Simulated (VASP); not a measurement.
# CdSe (P6_3mc) in VASP: notebook, part 2 of 2

VASP 6.6.1. The steps go on from the part before.

## (3) G0W0 quasiparticle levels, PBE

Input file POSCAR:

```
CdSe
1.0
    4.3407236653      0.0000000000      0.0000000000
   -2.1703618326      3.7591769650      0.0000000000
    0.0000000000      0.0000000000      7.0766459824
Cd Se
2 2
Direct
    0.3333333333      0.6666666667     -0.0004760037
    0.6666666667      0.3333333333      0.4995239963
    0.3333333333      0.6666666667      0.3754760037
    0.6666666667      0.3333333333      0.8754760037
```

Input file INCAR.step1:

```
ALGO     = Normal         # electronic algorithm
EDIFF    = 1E-8           # SCF threshold, eV
ENCUT    = 500            # plane-wave cutoff, eV
GGA      = PE             # functional
ISMEAR   = 0              # smearing method
LASPH    = True           # aspherical terms in the spheres
LCHARG   = False          # write CHGCAR
LREAL    = False          # projectors in reciprocal space
LWAVE    = True           # write WAVECAR
NELM     = 80             # most SCF steps
PREC     = Accurate       # precision mode
SIGMA    = 0.01           # smearing width, eV
```

Input file INCAR.step2:

```
ALGO     = Exact          # electronic algorithm
EDIFF    = 1E-8           # SCF threshold, eV
ENCUT    = 500            # plane-wave cutoff, eV
GGA      = PE             # functional
ISMEAR   = 0              # smearing method
ISTART   = 1            
LASPH    = True           # aspherical terms in the spheres
LCHARG   = False          # write CHGCAR
LOPTICS  = True           # frequency-dependent dielectric function
LREAL    = False          # projectors in reciprocal space
LWAVE    = True           # write WAVECAR
NBANDS   = 171            # bands
NELM     = 1              # most SCF steps
PREC     = Accurate       # precision mode
SIGMA    = 0.01           # smearing width, eV
```

Input file INCAR.step3:

```
ALGO     = EVGW0          # electronic algorithm
EDIFF    = 1E-8           # SCF threshold, eV
ENCUT    = 500            # plane-wave cutoff, eV
ENCUTGW  = 150.0          # cutoff of the response function
GGA      = PE             # functional
ISMEAR   = 0              # smearing method
ISTART   = 1            
LASPH    = True           # aspherical terms in the spheres
LCHARG   = False          # write CHGCAR
LREAL    = False          # projectors in reciprocal space
LWAVE    = False          # write WAVECAR
NBANDS   = 171            # bands
NBANDSGW = 26           
NELMGW   = 1            
NOMEGA   = 48             # frequency points
PREC     = Accurate       # precision mode
PRECFOCK = Fast         
SIGMA    = 0.01           # smearing width, eV
```

Input file KPOINTS:

```
k-points
0
Gamma
  6 6 2
```

Potentials or basis: VASP PAW PBE potentials, release 64 (Cd_GW, Se_GW).

Command:

```console
$ cat potpaw_PBE.64/Cd_GW/POTCAR potpaw_PBE.64/Se_GW/POTCAR > POTCAR
$ cp INCAR.step1 INCAR
$ mpirun -np 1 vasp_std > vasp.out
$ cp INCAR.step2 INCAR
$ mpirun -np 1 vasp_std > vasp.out
$ cp INCAR.step3 INCAR
$ mpirun -np 1 vasp_std > vasp.out
```

OUTCAR:

```text
EDIFF = 1E-8
   ENCUT = 500
   ENCUTGW = 150.0
   GGA = PE
   ISMEAR = 0
   ISTART = 1
   LASPH = True
   LREAL = False
   NELMGW = 1
   PREC = Accurate
   PRECFOCK = Fast

 ion  position               nearest neighbor table
   1  0.333  0.667  1.000-   4 2.66   4 2.66   4 2.66   3 2.66
   2  0.667  0.333  0.500-   3 2.66   3 2.66   3 2.66   4 2.66
   3  0.333  0.667  0.375-   2 2.66   2 2.66   2 2.66   1 2.66
   4  0.667  0.333  0.875-   1 2.66   1 2.66   1 2.66   2 2.66

  LATTYP: Found a hexagonal cell.
 ALAT       =     4.3407236653
 C/A-ratio  =     1.6302917504

  Lattice vectors:

 A1 = (   4.3407236653,   0.0000000000,   0.0000000000)
 A2 = (  -2.1703618326,   3.7591769650,   0.0000000000)
 A3 = (   0.0000000000,   0.0000000000,   7.0766459824)

Analysis of symmetry for initial positions (statically):
=====================================================================
 Subroutine PRICEL returns:
 Original cell was already a primitive cell.

 Routine SETGRP: Setting up the symmetry group for a
 hexagonal supercell.

 Subroutine GETGRP returns: Found 12 space group operations
[... 129 lines left out ...]
   IALGO  =     38    algorithm
   IMIX   =      4    mixing-type and parameters
     AMIX     =   0.40;   BMIX     =  1.00
     AMIX_MAG =   1.60;   BMIX_MAG =  1.00
  volume/ion in A,a.u.               =      28.87       194.81
  Fermi-wavevector in a.u.,A,eV,Ry     =   1.110064  2.097718 16.765686  1.232243
  Thomas-Fermi vector in A             =   2.246612
   LORBIT       =      0    0 simple, 1 ext, 2 COOP (PROOUT), +10 PAW based schemes
   GGA     = PE    functional components
   LHFCALC =     T    Hartree Fock is set to
   PRECFOCK=fast      Normal, Fast or Accurate (Low or Medium for compatibility)
   ENCUT4O =  -1.0   cutoff for four orbital integrals eV
   NKREDX  =     1    reduce k-point grid by
   NKREDY  =     1    reduce k-point grid by
   NKREDZ  =     1    reduce k-point grid by
   AEXX    =    1.0000 exact exchange contribution
   HFSCREEN=    0.0000 screening length (either q_TF or 0.3 A-1)
   HFSCREENC=   0.0000 screening length for correlation (either q_TF or 0.3 A-1)
   ENCUTFOCK=  -1.0 apply spherical cutoff to Coloumb kernel
   IVDW    =     0    specifies the selected vdW correction
   LEPSILON=     F    determine dielectric tensor
   LRPA    =     F    only Hartree local field effects (RPA)
   LRPAFORCE           =     F    calculate RPA forces
   ENCUTGW             = 150.0    cutoff for response function in eV
   ENCUTGWSOFT         = 120.0    soft cutoff for Coulomb kernel in GW response function in eV
   ENCUTLF             =  -1.0    cutoff for local field effects
   NELMGW              =     1    number of iterations in solving QP/BSE equation
   NELMHF              =     1    number of iterations in the inner HF iteration
   NKREDLFX            =     1    NKREDLFY  =   1   NKREDLFZ  =   1
 non-spin polarized calculation
 Gauss-broadening in eV      SIGMA  =   0.01
  energy-cutoff  :      500.00
  volume of cell :      115.47
 maximum number of plane-waves:      2964
 NGX is ok and might be reduce to    32
  NGX = 18; NGY = 18; NGZ = 30
   NGX = 15   NGY = 15   NGZ = 25
 maximum number of plane-waves:       494
 NGX is ok and might be reduce to    18

 QP shifts <psi_nk| G(iteration)W_0 |psi_nk>: iteration 1
 for sc-GW calculations column KS-energies equals QP-energies in previous step
 and V_xc(KS)=  KS-energies - (<T + V_ion + V_H > + <T+V_H+V_ion>^1  + <V_x>^1)

 k-point   1 :       0.0000    0.0000    0.0000
  band No.  KS-energies  QP-energies   sigma(KS)   V_xc(KS)     V^pw_x(r,r')   Z            occupation Imag(sigma)

      1     -10.5711     -10.8765     -12.8747     -12.3872     -19.6840       0.6264       2.0000       1.1141
      2     -10.2145     -10.5699     -13.4069     -12.8528     -20.0362       0.6414       2.0000       1.0695
      3      -5.9605      -7.6258     -17.6391     -15.2056     -22.9525       0.6843       2.0000       0.2987
      4      -5.9556      -7.6151     -17.6414     -15.2127     -22.9507       0.6833       2.0000       0.2981
      5      -5.9556      -7.6151     -17.6414     -15.2127     -22.9507       0.6833       2.0000       0.2981
      6      -5.8926      -7.5686     -17.7205     -15.2741     -23.0121       0.6851       2.0000       0.2914
[... 408 lines left out ...]
     25      10.5879      10.9722      -9.0923      -9.6185      -4.1241       0.7302       0.0000      -0.2736
     26      10.5879      10.9722      -9.0923      -9.6185      -4.1241       0.7302       0.0000      -0.2736
```

It took 1.6 h on 1 thread of Intel Xeon 8259CL, shared host; peak memory 2.7 GiB.

What came out:

| Item | Value |
| --- | --- |
| Quasiparticle gap | 1.30 eV |
| Least direct quasiparticle gap | 1.30 eV |
| Band gap of the starting levels on the mesh | 0.60 eV |
| Least direct gap of the starting levels on the mesh | 0.60 eV |

Caveat: the k points lie up to 0.44 Å⁻¹ apart; bands, screening cutoff and mesh are small and nothing is extrapolated, so the quasiparticle values aren't converged.
